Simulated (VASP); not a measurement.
# Si16C (a cell with a defect) in VASP: further runs, part 2 of 2

VASP 6.6.1. Earlier steps stand in the parts before.

**3. Single point, PBE, collinear spin**

Contents of INCAR:

```
SYSTEM = Si16C
ALGO     = Normal         ! electronic algorithm
EDIFF    = 1E-6           ! SCF threshold, eV
ENCUT    = 520            ! plane-wave cutoff, eV
GGA      = PE             ! functional
GGA_COMPAT= .False.      
ISIF     = 2              ! what is computed and relaxed
ISMEAR   = -1             ! smearing method
ISPIN    = 2              ! spin polarisation
LASPH    = .True.         ! aspherical terms in the spheres
LCHARG   = .False.        ! write CHGCAR
LORBIT   = 11             ! projections on sites
LREAL    = .False.        ! projectors in reciprocal space
LWAVE    = .False.        ! write WAVECAR
MAGMOM   = 0 0 0 0 0 0 0 0 0 0 0 0 0 0 0 0 0.06 ! initial moments
NBANDS   = 52             ! bands
NELM     = 200            ! most SCF steps
PREC     = Accurate       ! precision mode
SIGMA    = 0.02           ! smearing width, eV
```

Contents of KPOINTS:

```
k-points
0
Gamma
  2 2 2
  0 0 0
```

Contents of POSCAR:

```
Si16C
1.0
    0.0000000000      5.4300000000      5.4300000000
    5.4300000000      0.0000000000      5.4300000000
    5.4300000000      5.4300000000      0.0000000000
Si C
16 1
Direct
   -0.0152578269      0.0206537753      0.0212983425
    0.0969060773      0.1523204420      0.1519705341
   -0.0224401473     -0.0019060773      0.5470073665
    0.1096040516      0.1326243094      0.6479281768
   -0.0224125230      0.5460220994     -0.0009760589
    0.1096316759      0.6471454880      0.1333149171
   -0.0275230203      0.4968047882      0.4974493554
    0.1948987109      0.5577163904      0.5585819521
    0.4709116022      0.0204327808      0.0210220994
    0.6108103131      0.1374953959      0.1380478821
    0.4827808471      0.0161878453      0.5115837937
    0.6094106814      0.1270165746      0.6477348066
    0.4828084715      0.5109300184      0.0167863720
    0.6094843462      0.6469797422      0.1276243094
    0.5440607735      0.4896224678      0.4901749540
    0.6034438306      0.6431675875      0.6438121547
    1.0470626151      0.7198250460      0.7207642726
```

Potentials or basis: VASP PAW PBE potentials, release 64 (Si, C).

Command:

```console
> cat potpaw_PBE.64/Si/POTCAR potpaw_PBE.64/C/POTCAR > POTCAR
> mpirun -np 1 vasp_std > vasp.out
```

Run time: 7.7 min. Hardware: 1 thread of Oxide Virtual Turin-like, shared host; peak memory 0.71 GiB.

It converged, with:

```yaml
Free_energy: -91.1089 eV
Pressure: 4.5 GPa
Largest_force: 0.041 eV/Å
Net_moment: 0.25 μB per cell
Site_moments: Si +0.00, +0.01, -0.00 (each value once); C +0.06 μB
Valence_electrons_inside_the_program's_atomic_spheres: Si 1.70, 1.65, 1.68, 1.71, 1.73, 1.72 (each value once); C 2.49
```

Forces in eV/Å, atoms in the order of the input:
```
Si   0.012  0.002  0.002
Si   0.001  0.028 -0.030
Si  -0.013 -0.008  0.017
Si  -0.006 -0.004 -0.001
Si  -0.003 -0.008  0.018
Si   0.002 -0.002  0.005
Si   0.000 -0.002 -0.006
Si   0.004 -0.003 -0.003
Si   0.006  0.001 -0.001
Si  -0.005  0.007  0.000
Si   0.006  0.004  0.003
Si  -0.007 -0.002  0.007
Si   0.006  0.001  0.003
Si   0.004 -0.002  0.000
Si  -0.004 -0.001 -0.009
Si  -0.003 -0.010 -0.006
C    0.001 -0.002  0.000
```

Stress tensor (GPa, compression positive):
```
 6.94 -0.06 -0.07
-0.06  3.33  1.38
-0.07  1.38  3.33
```

Levels at points of the mesh, in eV from the Fermi level:
Spin up:
```tsv
k point	band 30	band 31	band 32	band 33	band 34	band 35	band 36	band 37	band 38	band 39
(0.00, 0.00, 0.00)	-1.48	-1.30	-0.86	-0.58	-0.55	-0.37	-0.21	0.25	0.38	0.61
(0.50, 0.00, 0.00)	-1.80	-1.35	-1.33	-1.11	-0.09	0.42	0.67	0.89	1.06	1.08
(0.00, 0.50, 0.00)	-1.67	-1.48	-1.32	-1.08	-0.12	0.48	0.65	0.97	1.11	1.15
(0.00, 0.00, 0.50)	-1.67	-1.48	-1.31	-1.09	-0.12	0.48	0.65	0.97	1.10	1.15
(0.50, 0.50, 0.50)	-1.79	-1.33	-1.30	-1.18	-0.16	0.50	0.68	0.91	1.04	1.15
(0.50, 0.50, 0.00)	-1.95	-1.92	-1.79	-1.12	-0.89	0.80	1.12	1.32	1.82	2.01
(0.00, 0.50, 0.50)	-1.92	-1.90	-1.83	-1.19	0.27	0.43	0.98	1.40	1.64	1.68
(0.50, 0.00, 0.50)	-1.95	-1.92	-1.79	-1.12	-0.89	0.80	1.12	1.32	1.82	2.01
```
Spin down:
```tsv
k point	band 30	band 31	band 32	band 33	band 34	band 35	band 36	band 37	band 38	band 39
(0.00, 0.00, 0.00)	-1.48	-1.22	-0.86	-0.56	-0.55	-0.32	-0.20	0.26	0.39	0.62
(0.50, 0.00, 0.00)	-1.80	-1.34	-1.32	-1.09	0.05	0.42	0.69	0.90	1.06	1.11
(0.00, 0.50, 0.00)	-1.65	-1.46	-1.29	-1.07	0.00	0.50	0.65	0.97	1.12	1.15
(0.00, 0.00, 0.50)	-1.65	-1.45	-1.29	-1.08	0.00	0.50	0.66	0.97	1.11	1.16
(0.50, 0.50, 0.50)	-1.79	-1.33	-1.29	-1.16	-0.06	0.50	0.70	0.92	1.04	1.18
(0.50, 0.50, 0.00)	-1.94	-1.91	-1.78	-1.10	-0.78	0.81	1.18	1.32	1.83	2.02
(0.00, 0.50, 0.50)	-1.92	-1.89	-1.81	-1.14	0.29	0.45	1.13	1.42	1.64	1.69
(0.50, 0.00, 0.50)	-1.93	-1.91	-1.78	-1.10	-0.78	0.81	1.18	1.32	1.83	2.02
```

Caveat: the k points lie up to 0.50 Å⁻¹ apart.

**4. Molecular dynamics, PBE, collinear spin**

Contents of INCAR:

```
SYSTEM = Si16C
PREC     = Normal         ! precision mode
ENCUT    = 440            ! plane-wave cutoff, eV
EDIFF    = 1E-5           ! SCF threshold, eV
ISMEAR   = -1             ! smearing method
SIGMA    = 0.02           ! smearing width, eV
LREAL    = .FALSE.        ! projectors in reciprocal space
LASPH    = .TRUE.         ! aspherical terms in the spheres
NELM     = 200            ! most SCF steps
ALGO     = Normal         ! electronic algorithm
ISIF     = 2              ! what is computed and relaxed
LWAVE    = .FALSE.        ! write WAVECAR
LCHARG   = .FALSE.        ! write CHGCAR
ISPIN    = 2              ! spin polarisation
MAGMOM   = 0 0 0 0 0 0 0 0 0 0 0 0 0 0 0 0 0.06 ! initial moments
LORBIT   = 11             ! projections on sites
GGA      = PE             ! functional
NBANDS   = 52             ! bands
IBRION   = 0              ! ionic algorithm
NSW      = 40             ! ionic steps
POTIM    = 1.0            ! step
TEBEG    = 2100.0       
TEEND    = 2100.0       
ISYM     = 0            
NELMIN   = 4            
RANDOM_SEED= 853535 0 0   
MDALGO   = 2            
SMASS    = 0            
GGA_COMPAT= .FALSE.      
MAXMIX   = 40           
KPAR     = 2            
NCORE    = 2
```

Contents of KPOINTS:

```
Automatic mesh
0
G
  2 2 2
  0 0 0
```

Contents of POSCAR:

```
Si16C
1.0
    0.0000000000      5.4300000000      5.4300000000
    5.4300000000      0.0000000000      5.4300000000
    5.4300000000      5.4300000000      0.0000000000
Si C
16 1
Direct
   -0.0152772800      0.0206636500      0.0213301200
    0.0969223200      0.1512307800      0.1528587600
   -0.0226432100     -0.0011424200      0.5460694500
    0.1094914300      0.1326969600      0.6478636200
   -0.0225860700      0.5459229400     -0.0010532400
    0.1094320600      0.6472612900      0.1332257900
   -0.0270067300      0.4970161500      0.4975769500
    0.1951393000      0.5578286000      0.5593894900
    0.4709704600      0.0202524800      0.0209113000
    0.6108983000      0.1372591900      0.1379666800
    0.4826885300      0.0162429800      0.5113935900
    0.6092311700      0.1271738300      0.6474552600
    0.4827253500      0.5107253500      0.0168028300
    0.6093641500      0.6468607300      0.1276507800
    0.5445619600      0.4896000400      0.4901188300
    0.6037804700      0.6432486000      0.6437676200
    1.0457037900      0.7207212500      0.7207874800
```

Command:

```console
> cat potpaw_PBE.64/Si/POTCAR potpaw_PBE.64/C/POTCAR > POTCAR
> mpirun -np 4 vasp_std > vasp.out
```

Wall time 18 min (4 MPI ranks of Oxide Virtual Turin-like, shared host); peak memory 0.33 GiB.

The run converged. Its results:

```
Valence electrons inside the program's atomic spheres : Si 1.69, 1.66, 1.64, 1.62, 1.60, 1.61, 1.65, 1.68, 1.74, 1.67 (each value once); C 2.44
```

The path:
```tsv
step	potential energy change (eV)	largest force (eV/Å)	pressure (GPa)	volume (Å³)	temperature (K)
1	0.0000	0.0598	4.51	320.21	2100
2	0.0222	0.4184	4.45	320.21	2089
3	0.0888	0.8601	4.42	320.21	2057
4	0.1989	1.3269	4.43	320.21	2005
5	0.3503	1.8162	4.48	320.21	1936
6	0.5394	2.3240	4.56	320.21	1851
7	0.7611	2.8435	4.67	320.21	1756
8	1.0093	3.3664	4.80	320.21	1654
9	1.2763	3.8817	4.95	320.21	1551
10	1.5538	4.3765	5.11	320.21	1450
11	1.8324	4.8356	5.26	320.21	1357
12	2.1025	5.2442	5.41	320.21	1278
13	2.3549	5.5853	5.55	320.21	1216
14	2.5809	5.8413	5.66	320.21	1177
15	2.7729	5.9985	5.74	320.21	1165
16	2.9250	6.0442	5.78	320.21	1186
17	3.0328	5.9728	5.78	320.21	1245
18	3.0948	5.7830	5.73	320.21	1346
19	3.1115	5.4804	5.63	320.21	1494
20	3.0868	5.0761	5.48	320.21	1692
21	3.0268	4.5987	5.29	320.21	1941
22	2.9406	4.2812	5.06	320.21	2241
23	2.8387	3.9477	4.79	320.21	2583
24	2.7330	3.7161	4.50	320.21	2955
25	2.6354	3.4829	4.19	320.21	3334
26	2.5565	3.2561	3.89	320.21	3692
27	2.5052	3.0395	3.58	320.21	3995
28	2.4872	2.8355	3.28	320.21	4210
29	2.5047	2.6443	3.00	320.21	4310
30	2.5559	2.4670	2.75	320.21	4284
31	2.6364	2.3046	2.51	320.21	4136
32	2.7394	2.1589	2.30	320.21	3887
33	2.8571	2.1828	2.10	320.21	3566
34	2.9822	2.2891	1.92	320.21	3207
35	3.1083	2.3638	1.76	320.21	2841
36	3.2303	2.4905	1.61	320.21	2489
37	3.3449	2.6044	1.48	320.21	2167
38	3.4497	2.6894	1.34	320.21	1882
39	3.5434	2.7447	1.21	320.21	1638
40	3.6253	2.7715	1.09	320.21	1433
```

Caveat: the k points lie up to 0.50 Å⁻¹ apart; the cutoff is under 1.25 times the usual one of these potentials, so pressure, stress and relaxed cells hold a basis-set (Pulay) error.

**5. Summary**

| task | cell | cutoff (eV) | gap on the mesh (eV) | pressure (GPa) | moment (μB) | largest force (eV/Å) |
| --- | --- | --- | --- | --- | --- | --- |
| single point | as given, atomic positions A | 520 | none | 4.5 | 0.25 | 0.06 |
| single point | as given, atomic positions B | 520 | none | 4.5 | 0.25 | 0.04 |
| molecular dynamics | as given, atomic positions A | 440 | - | - | - | - |

Alike in all rows: level PBE; potentials or basis VASP PAW PBE potentials, release 64 (Si, C); spin collinear; k mesh 2 × 2 × 2; smearing fermi-dirac 0.02 eV.

Caveats: all runs use coarse meshes; the cutoff is under 1.25 times the usual one of these potentials, so pressure, stress and relaxed cells hold a basis-set (Pulay) error (at least some runs).

Absolute energies hang on the potentials; compare differences alone.
